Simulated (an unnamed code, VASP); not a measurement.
# Si4Mo3 in VASP and in the unnamed code

File INCAR:

```
  PREC = Accurate
  ENCUT = 500
  EDIFF = 1E-7
  ISMEAR = 0
  SIGMA = 0.2
  LREAL = False
  LASPH = True
  NELM = 120
  ALGO = Normal
  ISIF = 3
  LWAVE = False
  LCHARG = False
  GGA = PE
  IBRION = 2
  NSW = 36
  EDIFFG = -0.08
  GGA_COMPAT = False
  NELMIN = 4
```

Contents of KPOINTS:

```
Automatic mesh
0
Gamma
  4 4 3
```

File POSCAR:

```
Si4Mo3
1.0
    4.7638939000      0.0000000000      0.0000000000
   -2.3819469500      4.1256531400      0.0000000000
    0.0000000000      0.0000000000      5.9362054000
Si Mo
4 3
Direct
    0.3333333300      0.6666666700      0.1891076700
    0.6666666700      0.3333333300      0.1891076700
    0.6666666700      0.3333333300      0.8108923300
    0.3333333300      0.6666666700      0.8108923300
    0.3333333300      0.6666666700      0.5000000000
    0.6666666700      0.3333333300      0.5000000000
    0.0000000000      0.0000000000      0.5000000000
```

Input for the unnamed code:

```yaml
crystal:
  lattice:
    - [4.7638939, 0.0, 0.0]
    - [-2.38194695, 4.12565314, 0.0]
    - [0.0, 0.0, 5.9362054]
  atoms:
    - { symbol: Si, position: [0.33333333, 0.66666667, 0.18910767] }
    - { symbol: Si, position: [0.66666667, 0.33333333, 0.18910767] }
    - { symbol: Si, position: [0.66666667, 0.33333333, 0.81089233] }
    - { symbol: Si, position: [0.33333333, 0.66666667, 0.81089233] }
    - { symbol: Mo, position: [0.33333333, 0.66666667, 0.5] }
    - { symbol: Mo, position: [0.66666667, 0.33333333, 0.5] }
    - { symbol: Mo, position: [0.0, 0.0, 0.5] }
basis:
  ecutwfc: 420
kpoints:
  mp_grid: { grid: [4, 4, 3] }
hamiltonian:
  xc: pbe
scf:
  occupations: { method: gaussian, width: 0.2 }
  lower_state_search: "off"
output:
  forces: true
  stress: true
  eigenvalues: true
relax:
  adjacent_minimum: "off"
  f_tol: 0.08
  max_steps: 16
  cell: { stress_tol: 0.8 }
```

Alike in both runs: task relaxation of cell and atoms; functional PBE; k mesh 4 × 4 × 3; occupations gaussian, width 0.2 eV; no spin polarisation.

|  | VASP | unnamed code |
| --- | --- | --- |
| version | VASP 6.6.1 | unnamed code |
| potentials or method | VASP PAW PBE potentials, release 64 (Si, Mo_sv), cutoff 500 eV | scalar-relativistic, plane waves, PAW |
| valence electrons in the cell | 58 | 58 |

|  | VASP | unnamed code | unnamed code less VASP |
| --- | --- | --- | --- |
| gap on the k mesh at the Fermi level, each at its own relaxed structure (eV) | none | none | - |
| relaxed volume (Å³/atom) | 19.53 | 19.60 | +0.070 |
| relaxed cell length with the largest relative difference (Å) | 7.818 | 7.847 | +0.0297 |

A gap of «none» marks a metal or a gap that the smearing closes.

The k mesh is coarse, so the values compare programs but aren't converged. Noted on VASP's run: the volume moved by over 15 %.

How long it took:

|  | VASP | unnamed code |
| --- | --- | --- |
| wall time | not given | 27 s |
| run on | 1 core | 1 thread |
| processor | Intel Xeon 6975P-C (Granite Rapids) | Intel Xeon 6975P-C (Granite Rapids) |
| launch command | `mpirun -np 1 vasp_std > vasp.out` | `dft run input.yaml --threads 1 --pin off --max-ram 2560MiB --backend cpu --events-out ev --progress --plain --runs-dir out` |

Each time is that of a single run on a shared host, so it is rough. The unnamed code's time covers its whole relaxation, of 13 steps. The unnamed code was a development build. These times show the scale of the cost.
